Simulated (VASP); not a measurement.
Crystal: CdS.

```xyz
2
Lattice="4.2612 0.0000 0.0000 -2.1306 3.6903 0.0000 0.0000 0.0000 5.8042" Properties=species:S:1:pos:R:3 pbc="T T T"
Cd    0.0000    0.0000    2.5694
S     2.1306    1.2301    2.5208
```

Base run:

```yaml
Program: VASP 6.6.1
Functional: BLYP
Potentials_or_basis: VASP PAW PBE potentials, release 64 (Cd, S)
Cutoff: 500 eV
k_mesh: 6 × 6 × 4
Occupations: gaussian, width 0.01 eV
Spin: no spin polarisation
```

Its results: band gap on the k mesh 1.37 eV; pressure 1.3 GPa; largest force 0.012 eV/Å.

Question: The run is repeated on the same cell with these changes: functional from BLYP to PBEsol. What comes out?

Answer: Band gap on the k mesh 1.42 eV; pressure -1.3 GPa; largest force 0.014 eV/Å.

PBEsol binds more tightly than BLYP, so the same cell stands under less pressure.

Caveats: the PAW data sets were made with another functional, which shifts forces and pressure a little.

A k mesh can miss the band edges.

Wall time of the runs with 2 atoms in the input: PBEsol single point, 28 s; BLYP single point, 40 s. They ran on one MPI rank of AMD EPYC 7R43 (Zen 3). Launch command: `mpirun -np 1 vasp_std > vasp.out`. The times give a sense of scale, and aren't a controlled comparison. The hosts were shared with other jobs.
